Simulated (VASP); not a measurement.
Input of a VASP 6.6.1 run:

File INCAR:

```
SYSTEM = LaPSe4
PREC = Accurate
ENCUT = 500
EDIFF = 1E-6
ISMEAR = 0
SIGMA = 0.15
LREAL = .False.
LASPH = .True.
NELM = 200
ALGO = Normal
ISIF = 2
LWAVE = .False.
LCHARG = .False.
GGA = PE
NBANDS = 29
GGA_COMPAT = .False.
LMAXMIX = 6
```

KPOINTS

```
Automatic mesh
0
Gamma
  3 3 3
  0 0 0
```

File POSCAR:

```
LaPSe4
1.0
   -3.8294345566      3.0879462923      3.5899999709
    3.8294345566     -3.0879462923      3.5899999709
    3.8294345566      3.0879462923     -3.5899999709
La P Se
1 1 4
Direct
    0.0000000000      0.0000000000      0.0000000000
    0.0000000000      0.5000000000      0.5000000000
    0.3829256444      0.8431093507      0.8861448711
    0.9569644796      0.4967807733      0.1138551289
    0.0430355204      0.1568906493      0.5398162937
    0.6170743556      0.5032192267      0.4601837063
```

Potentials or basis: VASP PAW PBE potentials, release 64 (La, P, Se).

Launch:

```console
$ cat potpaw_PBE.64/La/POTCAR potpaw_PBE.64/P/POTCAR potpaw_PBE.64/Se/POTCAR > POTCAR
$ mpirun -np 1 vasp_std > vasp.out
```

(1) Predict the pressure.

(2) What does it give for the band gap on the k mesh?

(3) Predict the largest force.

## Answers

(1) 0.0 GPa.

(2) 0.78 eV (least direct gap 0.95 eV).

(3) 0.021 eV/Å.

Caveat: the k points lie up to 0.44 Å⁻¹ apart; semilocal functionals underestimate gaps, and a narrow one can read as zero; spin-orbit coupling is left out, which moves the levels of the heavy elements.

Run time: the PBE single point behind this (6 atoms in its input) took 73 s of wall time on one MPI rank of Intel Xeon 8481C. The host was shared with other jobs, which can slow a run.
